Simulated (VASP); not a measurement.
Write the native input for VASP 6.6.1 that does the following.

- Task: single point
- Functional: PBE
- Potentials or basis: VASP PAW PBE potentials, release 64 (Zr_sv, Pd, Se)
- Cutoff: 500 eV
- k mesh: 2 × 2 × 2
- Occupations: gaussian, width 0.15 eV
- Spin: no spin polarisation
- Dipole correction: no
- Further INCAR settings: ALGO = Normal; EDIFF = 1e-06; NBANDS = 45

The structure of Zr3PdSe4 lies in POSCAR:

```
Zr3PdSe4
1.0
    6.7934996199      0.0000000000      0.0000000000
    0.0000000000      6.7934996199      0.0000000000
    0.0000000000      0.0000000000      5.6148197560
Zr Pd Se
3 1 4
Direct
    0.0000000000      0.0000000000      0.7715999566
    0.0000000000      0.0000000000      0.2284000434
    0.5000000000      0.5000000000      0.5000000000
    0.5000000000      0.5000000000      0.0000000000
    0.6858054967      0.0000000000      0.5000000000
    0.3141945033      0.0000000000      0.5000000000
    0.0000000000      0.6858054967      0.5000000000
    0.0000000000      0.3141945033      0.5000000000
```

The cell was generated, and may not be a known phase.

These files were run (other wordings do the same):

INCAR

```
ALGO = Normal
EDIFF = 1E-6
ENCUT = 500
GGA = PE
GGA_COMPAT = F
ISIF = 2
ISMEAR = 0
LASPH = T
LCHARG = F
LREAL = F
LWAVE = F
NBANDS = 45
NELM = 120
PREC = Accurate
SIGMA = 0.15
```

KPOINTS

```
k-points
0
Gamma
  2 2 2
```

Potentials or basis: VASP PAW PBE potentials, release 64 (Zr_sv, Pd, Se).

Command:

```sh
$ cat potpaw_PBE.64/Zr_sv/POTCAR potpaw_PBE.64/Pd/POTCAR potpaw_PBE.64/Se/POTCAR > POTCAR
$ mpirun -np 1 vasp_std > vasp.out
```

Results of the run:

* Pressure: 0.0 GPa
* Largest force: 0.075 eV/Å
* Band gap on the k mesh: zero (bands 35 and 36 overlap by 0.72 eV)

Caveat: the k points lie up to 0.56 Å⁻¹ apart, too coarse for converged energies and pressures of a metal.

Run time: 2.5 min on 1 thread of Intel Xeon 8481C, on a shared host, peak memory 0.34 GiB.
